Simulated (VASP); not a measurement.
# ZnSe (F-43m) in VASP: G0W0 quasiparticle levels with LDA

Aim: the G0W0 quasiparticle levels of ZnSe with LDA.

All numbers are computed with VASP 6.6.1; they aren't measurements. Logs are shortened: lines on timing, memory, paths and dates and some standing lists are left out, and cuts for length are marked.

## Step 1: The cell of the first run

Symmetry: F-43m, No. 216, cubic system. The conventional cell has a = 5.665 Å, b = 5.665 Å, c = 5.665 Å, α = 90.00°, β = 90.00°, γ = 90.00°. Within 3.2 Å of Zn (site symmetry -43m) lie 4 Se at 2.45 Å. Se (site symmetry -43m) has 4 Zn at 2.45 Å within 3.2 Å.

## Step 2: G0W0 quasiparticle levels, LDA

Input file POSCAR:

```
ZnSe
1.0
    0.0000000000      2.8324206817      2.8324206817
    2.8324206817      0.0000000000      2.8324206817
    2.8324206817      2.8324206817      0.0000000000
Zn Se
1 1
Direct
    0.0000000000      0.0000000000      0.0000000000
    0.2500000000      0.2500000000      0.2500000000
```

Input file INCAR.step1:

```
SYSTEM = ZnSe
PREC = Accurate
ENCUT = 500
EDIFF = 1E-8
ISMEAR = 0
SIGMA = 0.01
LREAL = .FALSE.
LASPH = .TRUE.
NELM = 60
ALGO = Normal
LWAVE = .TRUE.
LCHARG = .FALSE.
GGA = CA
```

Input file INCAR.step2:

```
SYSTEM = ZnSe
PREC = Accurate
ENCUT = 500
EDIFF = 1E-8
ISMEAR = 0
SIGMA = 0.01
LREAL = .FALSE.
LASPH = .TRUE.
NELM = 1
ALGO = Exact
LWAVE = .TRUE.
LCHARG = .FALSE.
GGA = CA
NBANDS = 69
LOPTICS = .TRUE.
ISTART = 1
```

Input file INCAR.step3:

```
SYSTEM = ZnSe
PREC = Accurate
ENCUT = 500
EDIFF = 1E-8
ISMEAR = 0
SIGMA = 0.01
LREAL = .FALSE.
LASPH = .TRUE.
ALGO = EVGW0
LWAVE = .FALSE.
LCHARG = .FALSE.
GGA = CA
NELMGW = 1
NBANDS = 69
ENCUTGW = 60.0
NOMEGA = 48
PRECFOCK = Fast
ISTART = 1
NBANDSGW = 17
```

Input file KPOINTS:

```
regular mesh
0
G
  4 4 4
  0 0 0
```

Potentials or basis: VASP PAW LDA potentials, release 64 (Zn_GW, Se_GW).

Started as:

```sh
$ cat potpaw_LDA.64/Zn_GW/POTCAR potpaw_LDA.64/Se_GW/POTCAR > POTCAR
$ cp INCAR.step1 INCAR
$ mpirun -np 1 vasp_std > vasp.out
$ cp INCAR.step2 INCAR
$ mpirun -np 1 vasp_std > vasp.out
$ cp INCAR.step3 INCAR
$ mpirun -np 1 vasp_std > vasp.out
```

OUTCAR:

```text
SYSTEM = ZnSe
   PREC = Accurate
   ENCUT = 500
   EDIFF = 1E-8
   ISMEAR = 0
   LREAL = .FALSE.
   LASPH = .TRUE.
   GGA = CA
   NELMGW = 1
   ENCUTGW = 60.0
   PRECFOCK = Fast
   ISTART = 1

 ion  position               nearest neighbor table
   1  0.000  0.000  0.000-   2 2.45   2 2.45   2 2.45   2 2.45
   2  0.250  0.250  0.250-   1 2.45   1 2.45   1 2.45   1 2.45

  LATTYP: Found a face centered cubic cell.
 ALAT       =     5.6648413634

  Lattice vectors:

 A1 = (   0.0000000000,   2.8324206817,   2.8324206817)
 A2 = (   2.8324206817,   0.0000000000,   2.8324206817)
 A3 = (   2.8324206817,   2.8324206817,   0.0000000000)

Analysis of symmetry for initial positions (statically):
=====================================================================
 Subroutine PRICEL returns:
 Original cell was already a primitive cell.

 Routine SETGRP: Setting up the symmetry group for a
 face centered cubic supercell.

 Subroutine GETGRP returns: Found 24 space group operations
 (whereof 24 operations were pure point group operations)
 out of a pool of 48 trial point group operations.

The static configuration has the point symmetry T_d .

Analysis of symmetry for dynamics (positions and initial velocities):
=====================================================================
 Subroutine PRICEL returns:
 Original cell was already a primitive cell.

 Routine SETGRP: Setting up the symmetry group for a
 face centered cubic supercell.

 Subroutine GETGRP returns: Found 24 space group operations
 (whereof 24 operations were pure point group operations)
 out of a pool of 48 trial point group operations.

The dynamic configuration has the point symmetry T_d .

 Subroutine INISYM returns: Found 24 space group operations
 (whereof 24 operations are pure point group operations),
 and found     1 'primitive' translations

----------------------------------------------------------------------------------------

                                     Primitive cell

  volume of cell :      45.4468

  direct lattice vectors                    reciprocal lattice vectors
     0.000000000  2.832420682  2.832420682    -0.176527450  0.176527450  0.176527450
     2.832420682  0.000000000  2.832420682     0.176527450 -0.176527450  0.176527450
     2.832420682  2.832420682  0.000000000     0.176527450  0.176527450 -0.176527450

  length of vectors
     4.005647742  4.005647742  4.005647742     0.305754512  0.305754512  0.305754512

  position of ions in fractional coordinates (direct lattice)
     0.000000000  0.000000000  0.000000000
     0.250000000  0.250000000  0.250000000

  ion indices of the primitive-cell ions
   primitive index   ion index
                 1           1
                 2           2

----------------------------------------------------------------------------------------

 KPOINTS: regular mesh

Automatic generation of k-mesh.
 Grid dimensions read from file:
 generate k-points for:    4    4    4

 Generating k-lattice:

  Cartesian coordinates                     Fractional coordinates (reciprocal lattice)
    -0.044131862  0.044131862  0.044131862     0.250000000  0.000000000  0.000000000
     0.044131862 -0.044131862  0.044131862     0.000000000  0.250000000  0.000000000
     0.044131862  0.044131862 -0.044131862     0.000000000  0.000000000  0.250000000

  Length of vectors
     0.076438628  0.076438628  0.076438628

  Shift w.r.t. Gamma in fractional coordinates (k-lattice)
     0.000000000  0.000000000  0.000000000

 Subroutine IBZKPT returns following result:
 ===========================================

 Found      8 irreducible k-points:

 Following reciprocal coordinates:
            Coordinates               Weight
  0.000000  0.000000  0.000000      1.000000
  0.250000  0.000000  0.000000      8.000000
  0.500000  0.000000  0.000000      4.000000
  0.250000  0.250000  0.000000      6.000000
  0.500000  0.250000  0.000000     24.000000
 -0.250000  0.250000  0.000000     12.000000
  0.500000  0.500000  0.000000      3.000000
 -0.250000  0.500000  0.250000      6.000000
   k-points           NKPTS =      8   k-points in BZ     NKDIM =     64   number of bands    NBANDS=     69
   number of dos      NEDOS =    301   number of ions     NIONS =      2
   total plane-waves  NPLWV =  27000
   dimension x,y,z NGX =    30 NGY =   30 NGZ =   30
   dimension x,y,z NGXF=    60 NGYF=   60 NGZF=   60
   ions per type =               1   1
   NGX,Y,Z   is equivalent  to a cutoff of  12.45, 12.45, 12.45 a.u.
   NGXF,Y,Z  is equivalent  to a cutoff of  24.90, 24.90, 24.90 a.u.
 SYSTEM =  ZnSe
   PREC   = accura    normal or accurate (medium, high low for compatibility)
   ISTART =      1    job   : 0-new  1-cont  2-samecut
   ICHARG =      0    charge: 1-file 2-atom 10-const
   ISPIN  =      1    spin polarized calculation?
   LNONCOLLINEAR =      F non collinear calculations
   LSORBIT =      F    spin-orbit coupling
   LASPH  =      T    aspherical Exc in radial PAW
   ENCUT  =  500.0 eV  36.75 Ry    6.06 a.u.   7.30  7.30  7.30*2*pi/ulx,y,z
   NELM   =     60;   NELMIN=  2; NELMDL=  0     # of ELM steps
   EDIFF  = 0.1E-07   stopping-criterion for ELM
   LREAL  =      F    real-space projection
   EDIFFG = 0.1E-06   stopping-criterion for IOM
   NSW    =      0    number of steps for IOM
   IBRION =     -1    ionic relax: 0-MD 1-quasi-New 2-CG
   NFREE  =      0    steps in history (QN), initial steepest desc. (CG)
   ISIF   =      0    stress and relaxation
   ISYM   =      3    0-nonsym 1-usesym 2-fastsym
   POTIM  = 0.5000    time-step for ionic-motion
   TEBEG  =    0.0;   TEEND  =   0.0 temperature during run
   PSTRESS=    0.0 pullay stress
   NELECT =      18.0000    total number of electrons
   NUPDOWN=      -1.0000    fix difference up-down
   EMIN   =  10.00;   EMAX   =-10.00  energy-range for DOS
   EFERMI =   0.00;   METHOD = LEGACY
   ISMEAR =     0;   SIGMA  =   0.01  broadening in eV -4-tet -1-fermi 0-gaus
   EFERMI_NEDOS =   21; number of points for ismear=-14 and -15
   IALGO  =     38    algorithm
   IMIX   =      4    mixing-type and parameters
     AMIX     =   0.40;   BMIX     =  1.00
     AMIX_MAG =   1.60;   BMIX_MAG =  1.00
  volume/ion in A,a.u.               =      22.72       153.35
  Fermi-wavevector in a.u.,A,eV,Ry     =   1.202259  2.271939 19.666213  1.445426
  Thomas-Fermi vector in A             =   2.338045
   LORBIT       =      0    0 simple, 1 ext, 2 COOP (PROOUT), +10 PAW based schemes
   GGA     = CA    functional components
   LHFCALC =     T    Hartree Fock is set to
   PRECFOCK=fast      Normal, Fast or Accurate (Low or Medium for compatibility)
   ENCUT4O =  -1.0   cutoff for four orbital integrals eV
   NKREDX  =     1    reduce k-point grid by
   NKREDY  =     1    reduce k-point grid by
   NKREDZ  =     1    reduce k-point grid by
   AEXX    =    1.0000 exact exchange contribution
   HFSCREEN=    0.0000 screening length (either q_TF or 0.3 A-1)
   HFSCREENC=   0.0000 screening length for correlation (either q_TF or 0.3 A-1)
   ENCUTFOCK=  -1.0 apply spherical cutoff to Coloumb kernel
   IVDW    =     0    specifies the selected vdW correction
   LEPSILON=     F    determine dielectric tensor
   LRPA    =     F    only Hartree local field effects (RPA)
   LRPAFORCE           =     F    calculate RPA forces
   ENCUTGW             =  60.0    cutoff for response function in eV
   ENCUTGWSOFT         =  48.0    soft cutoff for Coulomb kernel in GW response function in eV
   ENCUTLF             =  -1.0    cutoff for local field effects
   NELMGW              =     1    number of iterations in solving QP/BSE equation
   NELMHF              =     1    number of iterations in the inner HF iteration
   NKREDLFX            =     1    NKREDLFY  =   1   NKREDLFZ  =   1
 non-spin polarized calculation
 Gauss-broadening in eV      SIGMA  =   0.01
  energy-cutoff  :      500.00
  volume of cell :       45.45
 maximum number of plane-waves:      1174
 NGX is ok and might be reduce to    30
  NGX = 18; NGY = 18; NGZ = 18
   NGX = 15   NGY = 15   NGZ = 15
 maximum number of plane-waves:        59
 NGX is ok and might be reduce to    14

 QP shifts <psi_nk| G(iteration)W_0 |psi_nk>: iteration 1
 for sc-GW calculations column KS-energies equals QP-energies in previous step
 and V_xc(KS)=  KS-energies - (<T + V_ion + V_H > + <T+V_H+V_ion>^1  + <V_x>^1)

 k-point   1 :       0.0000    0.0000    0.0000
  band No.  KS-energies  QP-energies   sigma(KS)   V_xc(KS)     V^pw_x(r,r')   Z            occupation Imag(sigma)

      1     -10.7225     -10.7331     -12.5575     -12.5410     -19.7934       0.6459       2.0000       1.1255
      2      -4.1381      -6.2373     -23.0266     -19.9066     -30.8817       0.6728       2.0000       0.2258
      3      -4.1381      -6.2373     -23.0266     -19.9066     -30.8817       0.6728       2.0000       0.2258
      4      -4.1381      -6.2373     -23.0266     -19.9066     -30.8817       0.6728       2.0000       0.2258
      5      -3.7810      -6.0626     -24.0371     -20.6777     -32.0244       0.6792       2.0000       0.2016
      6      -3.7810      -6.0626     -24.0371     -20.6777     -32.0244       0.6792       2.0000       0.2016
[... 9 lines left out ...]
     16      14.0264      14.5161      -9.9094     -10.5650      -4.9881       0.7470       0.0000      -0.2971
     17      15.4096      15.7123      -7.6869      -8.0932      -2.2727       0.7449       0.0000      -0.4205

 k-point   2 :       0.2500    0.0000    0.0000
  band No.  KS-energies  QP-energies   sigma(KS)   V_xc(KS)     V^pw_x(r,r')   Z            occupation Imag(sigma)

      1     -10.3552     -10.3658     -12.7975     -12.7812     -19.9113       0.6559       2.0000       1.0963
      2      -4.0887      -6.2055     -23.1464     -20.0029     -31.0154       0.6734       2.0000       0.2244
      3      -4.0887      -6.2055     -23.1464     -20.0029     -31.0154       0.6734       2.0000       0.2244
      4      -4.0746      -6.0894     -22.3718     -19.3845     -29.9929       0.6745       2.0000       0.2318
      5      -3.7811      -6.0592     -24.0317     -20.6744     -32.0235       0.6786       2.0000       0.2023
      6      -3.7811      -6.0592     -24.0317     -20.6744     -32.0235       0.6786       2.0000       0.2023
[... 9 lines left out ...]
     16      13.0055      13.3579      -7.4281      -7.8983      -2.2385       0.7496       0.0000      -0.3105
     17      16.2903      16.9247      -8.5062      -9.3520      -2.8487       0.7500       0.0000      -0.5626

 k-point   3 :       0.5000    0.0000    0.0000
  band No.  KS-energies  QP-energies   sigma(KS)   V_xc(KS)     V^pw_x(r,r')   Z            occupation Imag(sigma)
[... 85 lines left out ...]
      1      -9.6493      -9.6435     -13.3748     -13.3834     -20.3214       0.6778       2.0000       1.0274
      2      -4.1030      -6.0178     -21.5396     -18.7112     -28.8998       0.6770       2.0000       0.2372
      3      -3.8915      -6.1009     -23.7487     -20.4855     -31.7181       0.6771       2.0000       0.2192
      4      -3.8915      -6.1009     -23.7487     -20.4855     -31.7181       0.6771       2.0000       0.2192
      5      -3.7335      -6.0325     -24.1566     -20.7815     -32.1747       0.6812       2.0000       0.2007
      6      -3.5979      -5.8051     -23.6173     -20.3768     -31.4691       0.6811       2.0000       0.2171
[... 9 lines left out ...]
     16      16.9161      17.5142      -9.7939     -10.5871      -4.4170       0.7540       0.0000      -0.5644
     17      16.9161      17.5142      -9.7939     -10.5871      -4.4170       0.7540       0.0000      -0.5644

 k-point   8 :      -0.2500    0.5000    0.2500
  band No.  KS-energies  QP-energies   sigma(KS)   V_xc(KS)     V^pw_x(r,r')   Z            occupation Imag(sigma)

      1      -9.6442      -9.6355     -13.3854     -13.3983     -20.3432       0.6735       2.0000       1.0178
      2      -4.0227      -6.1174     -22.8534     -19.7602     -30.5896       0.6772       2.0000       0.2235
      3      -3.9391      -6.1508     -23.6929     -20.4247     -31.6724       0.6767       2.0000       0.2194
      4      -3.8102      -6.0457     -23.7993     -20.4983     -31.7423       0.6772       2.0000       0.2087
      5      -3.8102      -6.0457     -23.7993     -20.4983     -31.7423       0.6772       2.0000       0.2087
      6      -3.4748      -5.7216     -24.0238     -20.7330     -31.9369       0.6828       2.0000       0.2145
[... 9 lines left out ...]
     16      16.4628      16.9430      -8.9726      -9.6145      -3.4097       0.7481       0.0000      -0.5927
     17      17.1561      17.9212      -9.5332     -10.5585      -3.8915       0.7462       0.0000      -0.5989
```

Run time: 1.9 min. Hardware: 1 thread of Intel Xeon 6975P-C, shared host; peak memory 0.43 GiB.

What came out:

```yaml
Band_gap_on_the_k_mesh_mean-field_level: 1.04 eV, direct
Quasiparticle_gap: 2.28 eV
Least_direct_quasiparticle_gap: 2.28 eV
```

Caveat: the k points lie up to 0.48 Å⁻¹ apart; bands, screening cutoff and mesh are small and nothing is extrapolated, so the quasiparticle values aren't converged.
